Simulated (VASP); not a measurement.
# Hf2N in VASP: single point with PBEsol

Aim: the single point of Hf2N with PBEsol.

All numbers are computed with VASP 6.6.1; they aren't measurements. Logs are shortened: lines on timing, memory, paths and dates and some standing lists are left out, and cuts for length are marked.

### Step 1. The cell of the first run

The cell holds a slab with vacuum, 18 atoms: a = 3.227 Å, b = 7.489 Å, c = 25.553 Å, α = 90.00°, β = 90.00°, γ = 90.00°.

### Step 2. Single point, PBEsol

Input file INCAR:

```
SYSTEM = Hf2N
ALGO = Normal
DIPOL = 0.5 0.5 0.500
EDIFF = 1E-6
ENCUT = 520
GGA = PS
IDIPOL = 3
ISIF = 2
ISMEAR = 0
LASPH = .True.
LCHARG = .False.
LDIPOL = .True.
LREAL = Auto
LWAVE = .False.
NBANDS = 90
NELM = 80
PREC = Accurate
SIGMA = 0.1
```

Input file KPOINTS:

```
k-points
0
Gamma
  11 5 1
  0 0 0
```

Input file POSCAR:

```
Hf2N
1.0
    3.2274489812      0.0000000000      0.0000000000
    0.0000000000      7.4890229599      0.0000000000
    0.0000000000      0.0000000000     25.5525830168
Hf N
12 6
Direct
    0.0000000000      0.0000000000      0.2992426252
    0.5000000000      0.7003838506      0.3532711499
    0.5000000000      0.2996161494      0.3532711499
    0.0000000000      0.0000000000      0.4136350697
    0.0000000000      0.5000000000      0.4403403360
    0.5000000000      0.2051169132      0.5000000042
    0.5000000000      0.7948830868      0.5000000042
    0.0000000000      0.5000000000      0.5596596652
    0.0000000000      0.0000000000      0.5863649288
    0.5000000000      0.7003838507      0.6467288488
    0.5000000000      0.2996161493      0.6467288488
    0.0000000000      0.0000000000      0.7007573704
    0.0000000000      0.5000000000      0.3504819014
    0.5000000000      0.0000000000      0.3548869617
    0.0000000000      0.0000000000      0.5000000013
    0.5000000000      0.5000000000      0.5000000048
    0.0000000000      0.5000000000      0.6495181009
    0.5000000000      0.0000000000      0.6451130287
```

Potentials or basis: VASP PAW PBE potentials, release 64 (Hf_pv, N).

On the command line:

```
$ cat potpaw_PBE.64/Hf_pv/POTCAR potpaw_PBE.64/N/POTCAR > POTCAR
$ mpirun -np 1 vasp_std > vasp.out
```

OUTCAR:

```text
SYSTEM = Hf2N
   EDIFF = 1E-6
   ENCUT = 520
   GGA = PS
   ISIF = 2
   ISMEAR = 0
   LASPH = .True.
   LREAL = Auto
   NELM = 80
   PREC = Accurate

 ion  position               nearest neighbor table
   1  0.000  0.000  0.299-  14 2.15  14 2.15   4 2.92   3 3.09   2 3.09   3 3.09   2 3.09
   2  0.500  0.700  0.353-  13 2.20  13 2.20  14 2.24   3 3.00   1 3.09   1 3.09   5 3.13   5 3.13
                             4 3.17   4 3.17   7 3.82
   3  0.500  0.300  0.353-  13 2.20  13 2.20  14 2.24   2 3.00   1 3.09   1 3.09   5 3.13   5 3.13
                             4 3.17   4 3.17   6 3.82
   4  0.000  0.000  0.414-  14 2.20  14 2.20  15 2.21   1 2.92   7 3.14   6 3.14   7 3.14   6 3.14
                             3 3.17   2 3.17   3 3.17   2 3.17   5 3.81   5 3.81
   5  0.000  0.500  0.440-  16 2.22  16 2.22  13 2.30   8 3.05   6 3.13   6 3.13   7 3.13   7 3.13
                             3 3.13   3 3.13   2 3.13   2 3.13   4 3.81   4 3.81
   6  0.500  0.205  0.500-  16 2.21  15 2.23  15 2.23   7 3.07   8 3.13   8 3.13   5 3.13   5 3.13
                             9 3.14   9 3.14   4 3.14   4 3.14  11 3.82   3 3.82
   7  0.500  0.795  0.500-  16 2.21  15 2.23  15 2.23   6 3.07   8 3.13   8 3.13   5 3.13   5 3.13
                             9 3.14   9 3.14   4 3.14   4 3.14  10 3.82   2 3.82
   8  0.000  0.500  0.560-  16 2.22  16 2.22  17 2.30   5 3.05   7 3.13   6 3.13   7 3.13   6 3.13
                            11 3.13  10 3.13  11 3.13  10 3.13   9 3.81   9 3.81
   9  0.000  0.000  0.586-  18 2.20  18 2.20  15 2.21  12 2.92   6 3.14   6 3.14   7 3.14   7 3.14
                            10 3.17  10 3.17  11 3.17  11 3.17   8 3.81   8 3.81
  10  0.500  0.700  0.647-  17 2.20  17 2.20  18 2.24  11 3.00  12 3.09  12 3.09   8 3.13   8 3.13
                             9 3.17   9 3.17   7 3.82
  11  0.500  0.300  0.647-  17 2.20  17 2.20  18 2.24  10 3.00  12 3.09  12 3.09   8 3.13   8 3.13
                             9 3.17   9 3.17   6 3.82
  12  0.000  0.000  0.701-  18 2.15  18 2.15   9 2.92  10 3.09  10 3.09  11 3.09  11 3.09
  13  0.000  0.500  0.350-   2 2.20   3 2.20   2 2.20   3 2.20   5 2.30
  14  0.500  0.000  0.355-   1 2.15   1 2.15   4 2.20   4 2.20   3 2.24   2 2.24
  15  0.000  0.000  0.500-   9 2.21   4 2.21   7 2.23   6 2.23   6 2.23   7 2.23
  16  0.500  0.500  0.500-   6 2.21   7 2.21   8 2.22   8 2.22   5 2.22   5 2.22
  17  0.000  0.500  0.650-  10 2.20  11 2.20  10 2.20  11 2.20   8 2.30
  18  0.500  0.000  0.645-  12 2.15  12 2.15   9 2.20   9 2.20  11 2.24  10 2.24

  LATTYP: Found a simple orthorhombic cell.
 ALAT       =     3.2274489812
 B/A-ratio  =     2.3204155987
 C/A-ratio  =     7.9172693870

  Lattice vectors:

 A1 = (   3.2274489812,   0.0000000000,   0.0000000000)
 A2 = (   0.0000000000,   7.4890229599,   0.0000000000)
 A3 = (   0.0000000000,   0.0000000000,  25.5525830168)

Analysis of symmetry for initial positions (statically):
=====================================================================
 Subroutine PRICEL returns:
 Original cell was already a primitive cell.

 Routine SETGRP: Setting up the symmetry group for a
 simple orthorhombic supercell.

 Subroutine GETGRP returns: Found  8 space group operations
 (whereof  8 operations were pure point group operations)
 out of a pool of  8 trial point group operations.

The static configuration has the point symmetry D_2h.

Analysis of symmetry for dynamics (positions and initial velocities):
=====================================================================
 Subroutine PRICEL returns:
 Original cell was already a primitive cell.

 Routine SETGRP: Setting up the symmetry group for a
 simple orthorhombic supercell.

 Subroutine GETGRP returns: Found  8 space group operations
 (whereof  8 operations were pure point group operations)
 out of a pool of  8 trial point group operations.

The dynamic configuration has the point symmetry D_2h.

 Subroutine INISYM returns: Found  8 space group operations
 (whereof  8 operations are pure point group operations),
 and found     1 'primitive' translations

----------------------------------------------------------------------------------------

                                     Primitive cell

  volume of cell :     617.6172

  direct lattice vectors                    reciprocal lattice vectors
     3.227448981  0.000000000  0.000000000     0.309842233  0.000000000  0.000000000
     0.000000000  7.489022960  0.000000000     0.000000000  0.133528767  0.000000000
     0.000000000  0.000000000 25.552583017     0.000000000  0.000000000  0.039134987

[... 57 lines left out ...]
     0.000000000  0.000000000  0.039134987     0.000000000  0.000000000  1.000000000

  Length of vectors
     0.028167476  0.026705753  0.039134987

  Shift w.r.t. Gamma in fractional coordinates (k-lattice)
     0.000000000  0.000000000  0.000000000

 Subroutine IBZKPT returns following result:
 ===========================================

 Found     18 irreducible k-points:

 Following reciprocal coordinates:
            Coordinates               Weight
  0.000000  0.000000  0.000000      1.000000
  0.090909  0.000000  0.000000      2.000000
  0.181818  0.000000  0.000000      2.000000
  0.272727  0.000000  0.000000      2.000000
  0.363636  0.000000  0.000000      2.000000
  0.454545  0.000000  0.000000      2.000000
[... 10 lines left out ...]
  0.363636  0.400000  0.000000      4.000000
  0.454545  0.400000  0.000000      4.000000
   k-points           NKPTS =     18   k-points in BZ     NKDIM =     18   number of bands    NBANDS=     90
   number of dos      NEDOS =    301   number of ions     NIONS =     18
   total plane-waves  NPLWV = 258048
   dimension x,y,z NGX =    24 NGY =   56 NGZ =  192
   dimension x,y,z NGXF=    48 NGYF=  112 NGZF=  384
   ions per type =              12   6
   NGX,Y,Z   is equivalent  to a cutoff of  12.36, 12.43, 12.49 a.u.
   NGXF,Y,Z  is equivalent  to a cutoff of  24.72, 24.86, 24.98 a.u.
 SYSTEM =  Hf2N
   PREC   = accura    normal or accurate (medium, high low for compatibility)
   ISTART =      0    job   : 0-new  1-cont  2-samecut
   ICHARG =      2    charge: 1-file 2-atom 10-const
   ISPIN  =      1    spin polarized calculation?
   LNONCOLLINEAR =      F non collinear calculations
   LSORBIT =      F    spin-orbit coupling
   LASPH  =      T    aspherical Exc in radial PAW
   ENCUT  =  520.0 eV  38.22 Ry    6.18 a.u.   6.00 13.92 47.51*2*pi/ulx,y,z
   NELM   =     80;   NELMIN=  2; NELMDL= -5     # of ELM steps
   EDIFF  = 0.1E-05   stopping-criterion for ELM
   LREAL  =      T    real-space projection
   EDIFFG = 0.1E-04   stopping-criterion for IOM
   NSW    =      0    number of steps for IOM
   IBRION =     -1    ionic relax: 0-MD 1-quasi-New 2-CG
   NFREE  =      0    steps in history (QN), initial steepest desc. (CG)
   ISIF   =      2    stress and relaxation
   ISYM   =      2    0-nonsym 1-usesym 2-fastsym
   POTIM  = 0.5000    time-step for ionic-motion
   TEBEG  =    0.0;   TEEND  =   0.0 temperature during run
   PSTRESS=    0.0 pullay stress
   NELECT =     150.0000    total number of electrons
   NUPDOWN=      -1.0000    fix difference up-down
   EMIN   =  10.00;   EMAX   =-10.00  energy-range for DOS
   EFERMI =   0.00;   METHOD = LEGACY
   ISMEAR =     0;   SIGMA  =   0.10  broadening in eV -4-tet -1-fermi 0-gaus
   EFERMI_NEDOS =   21; number of points for ismear=-14 and -15
   IALGO  =     38    algorithm
   IMIX   =      4    mixing-type and parameters
     AMIX     =   0.40;   BMIX     =  1.00
     AMIX_MAG =   1.60;   BMIX_MAG =  1.00
  volume/ion in A,a.u.               =      34.31       231.55
  Fermi-wavevector in a.u.,A,eV,Ry     =   1.021407  1.930179 14.194579  1.043272
  Thomas-Fermi vector in A             =   2.155030
   LORBIT       =      0    0 simple, 1 ext, 2 COOP (PROOUT), +10 PAW based schemes
   GGA     = PS    functional components
   LHFCALC =     F    Hartree Fock is set to
   AEXX    =    0.0000 exact exchange contribution
   IVDW    =     0    specifies the selected vdW correction
   LEPSILON=     F    determine dielectric tensor
   LRPA    =     F    only Hartree local field effects (RPA)
 non-spin polarized calculation
 Gauss-broadening in eV      SIGMA  =   0.10
  energy-cutoff  :      520.00
  volume of cell :      617.62
 maximum number of plane-waves:     16684
   NGX = 13   NGY = 27   NGZ = 95

 dipolmoment           0.000000      0.000000      0.000000 electrons x Angstroem

 number of electron     149.9999995 magnetization

 dipolmoment           0.000000      0.000000     -0.000000 electrons x Angstroem

 Free energy of the ion-electron system (eV)
  ---------------------------------------------------
  ext. energy  EPLUGINS =         0.00000000
  ---------------------------------------------------
  free energy    TOTEN  =      -195.13566250 eV

  energy without entropy =     -195.08572862  energy(sigma->0) =     -195.11069556

 E-fermi :   0.6848     XC(G=0):  -6.1934

 val. band max:        0.6831929593   @ k =   0.1818   0.0000   0.0000
 cond. band min:       0.7228363310   @ k =   0.2727   0.2000   0.0000
 fundamental gap:      0.0396433717
 Fermi energy:         0.6848140888

 k-point     1 :       0.0000    0.0000    0.0000
  band No.  band energies     occupation
      1     -30.7709      2.00000
      2     -30.7575      2.00000
      3     -30.3801      2.00000
      4     -30.2411      2.00000
      5     -30.2397      2.00000
      6     -30.1611      2.00000
[... 1609 lines left out ...]
     86       3.1278      0.00000
     87       3.1473      0.00000
 [bands above 87 left out]

------------------------ aborting loop because EDIFF is reached ----------------------------------------

 vacuum level on the upper side and lower side of the slab       (xc-potential included)        -0.218        -0.218

  FORCE on cell =-STRESS in cart. coord.  units (eV):
  Direction    XX          YY          ZZ          XY          YZ          ZX
  --------------------------------------------------------------------------------------
  -------------------------------------------------------------------------------------
  Total      -15.5034467      0.8844255     -1.4180612     -0.0000000      0.0000000      0.0000000
  in kB      -40.2179091      2.2943121     -3.6786307     -0.0000000      0.0000000      0.0000000
  external PRESSURE =     -13.8674093 kB  Pullay stress =       0.0000000 kB

 VOLUME and BASIS-vectors are now :
 -----------------------------------------------------------------------------
  energy-cutoff  :      520.00
  volume of cell :      617.62
      direct lattice vectors                 reciprocal lattice vectors
     3.227448981  0.000000000  0.000000000     0.309842233  0.000000000  0.000000000
     0.000000000  7.489022960  0.000000000     0.000000000  0.133528767  0.000000000
     0.000000000  0.000000000 25.552583017     0.000000000  0.000000000  0.039134987

 POSITION                                       TOTAL-FORCE (eV/Angst)
 -----------------------------------------------------------------------------------
      0.00000      0.00000      7.64642         0.000000     -0.000000      0.104516
      1.61372      5.24519      9.02699        -0.000000      0.017098      0.010555
      1.61372      2.24383      9.02699        -0.000000     -0.017098      0.010555
      0.00000      0.00000     10.56944        -0.000000      0.000000     -0.040235
      0.00000      3.74451     11.25183        -0.000000      0.000000      0.009239
      1.61372      1.53613     12.77629        -0.000000      0.003984      0.000000
[... 10 lines left out ...]
      0.00000      3.74451     16.59687        -0.000000      0.000000     -0.035647
      1.61372      0.00000     16.48430         0.000000      0.000000      0.009894
 -----------------------------------------------------------------------------------
    total drift:                                0.000000      0.000000     -0.000045

  FREE ENERGIE OF THE ION-ELECTRON SYSTEM (eV)
  ---------------------------------------------------
  free  energy   TOTEN  =      -195.1356624981 eV

  energy  without entropy=     -195.0857286188  energy(sigma->0) =     -195.11069556

 vacuum level on the upper side and lower side of the slab         4.083         4.083
```

Run time: 1.6 h. Hardware: 1 thread of Intel Xeon 8259CL, shared host; peak memory 0.92 GiB.

What came out:

```yaml
Free_energy: -195.1357 eV
Largest_force: 0.105 eV/Å
Band_gap_on_the_k_mesh: zero (bands 75 and 76 overlap by 0.89 eV)
```

Forces in eV/Å, atoms in the order of the input:
```
Hf   0.000  0.000  0.105
Hf   0.000  0.017  0.011
Hf   0.000 -0.017  0.011
Hf   0.000  0.000 -0.040
Hf   0.000  0.000  0.009
Hf   0.000  0.004  0.000
Hf   0.000 -0.004  0.000
Hf   0.000  0.000 -0.009
Hf   0.000  0.000  0.040
Hf   0.000  0.017 -0.011
Hf   0.000 -0.017 -0.011
Hf   0.000  0.000 -0.105
N    0.000  0.000  0.036
N    0.000  0.000 -0.010
N    0.000  0.000  0.000
N    0.000  0.000  0.000
N    0.000  0.000 -0.036
N    0.000  0.000  0.010
```

Levels at points of the mesh, in eV from the Fermi level:
```tsv
k point	band 73	band 74	band 75	band 76	band 77	band 78
(0.00, 0.00, 0.00)	0.16	0.28	0.37	0.80	0.90	1.04
```

Caveat: the PAW data sets were made with another functional, which shifts forces and pressure a little; spin-orbit coupling is left out, which moves the levels of the heavy elements.

The gap in the log of VASP goes by the Fermi energy; the results here count the filled bands.